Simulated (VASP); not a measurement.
Hf8HO16 (a cell with a defect), 25 atoms in the cell. The cell holds a defect, 25 atoms: a = 7.328 Å, b = 7.328 Å, c = 7.328 Å, α = 121.07°, β = 121.07°, γ = 88.16°. 

| Quantity | Value |
| --- | --- |
| Program | VASP 6.6.1 |
| Task | single point |
| Functional | LDA |
| Potentials or basis | VASP PAW LDA potentials, release 64 (Hf_pv, O, H) |
| Cutoff | 520 eV |
| k mesh | 1 × 1 × 1, shifted |
| Occupations | fermi-dirac, width 0.01 eV |
| Spin | no spin polarisation |
| Dipole correction | no |
| Charge | 1 |
| Further INCAR settings | ALGO = Normal; EDIFF = 1e-06; NBANDS = 106; NELECT = 176.0 |

Potentials or basis: VASP PAW LDA potentials, release 64 (Hf_pv, O, H).

Run with:

```sh
$ cat potpaw_LDA.64/Hf_pv/POTCAR potpaw_LDA.64/O/POTCAR potpaw_LDA.64/H/POTCAR > POTCAR
$ mpirun -np 1 vasp_std > vasp.out
```

Hardware: 1 thread of Intel(R) Xeon(R) Processor (Emerald Rapids), with other jobs on the host.

Problem. How long does it take, and how much memory?

Solution. It took 33 s on 1 thread of Intel(R) Xeon(R) Processor (Emerald Rapids), with other jobs on the host, peak memory 0.33 GiB. Counts: scf iterations 15, k points 1.
